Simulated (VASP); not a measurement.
Set up this calculation in VASP 6.6.1, as the native input.

```
Task                   : single point
Functional             : LDA
Potentials or basis    : VASP PAW LDA potentials, release 64 (Ba_sv)
Cutoff                 : 520 eV
k mesh                 : 6 × 6 × 6
Occupations            : methfessel-paxton, width 0.1 eV
Spin                   : no spin polarisation
Dipole correction      : no
Further INCAR settings : ALGO = Normal; EDIFF = 1e-06; NBANDS = 11
```

The structure of Ba lies in POSCAR:

```
Ba
1.0
    0.0000000000      3.2326650000      3.2326650000
    3.2326650000      0.0000000000      3.2326650000
    3.2326650000      3.2326650000      0.0000000000
Ba
1
Direct
    0.0000000000      0.0000000000      0.0000000000
```

This isn't the form of Ba at room conditions, which is bcc.

These files were run (other wordings do the same):

INCAR

```
SYSTEM = Ba
PREC = Accurate ; ENCUT = 520
EDIFF = 1E-6 ; ISMEAR = 1
SIGMA = 0.1 ; LREAL = .FALSE.
LASPH = .TRUE. ; NELM = 80
ALGO = Normal ; ISIF = 2
LWAVE = .FALSE. ; LCHARG = .FALSE.
GGA = CA ; NBANDS = 11
```

KPOINTS

```
Automatic mesh
0
G
  6 6 6
  0 0 0
```

Potentials or basis: VASP PAW LDA potentials, release 64 (Ba_sv).

The run is started by

```sh
$ cat potpaw_LDA.64/Ba_sv/POTCAR > POTCAR
$ mpirun -np 1 vasp_std > vasp.out
```

It gave:

```json
{"Pressure": "-1.6 GPa", "Band gap on the k mesh": "zero (bands 5 and 6 overlap by 0.24 eV)"}
```

Caveat: spin-orbit coupling is left out, which moves the levels of the heavy elements.

Wall time 7.9 s on 1 thread of Intel(R) Xeon(R) Platinum 8259CL CPU @ 2.50GHz (Skylake/Cascade Lake) (shared host), peak memory 0.16 GiB.
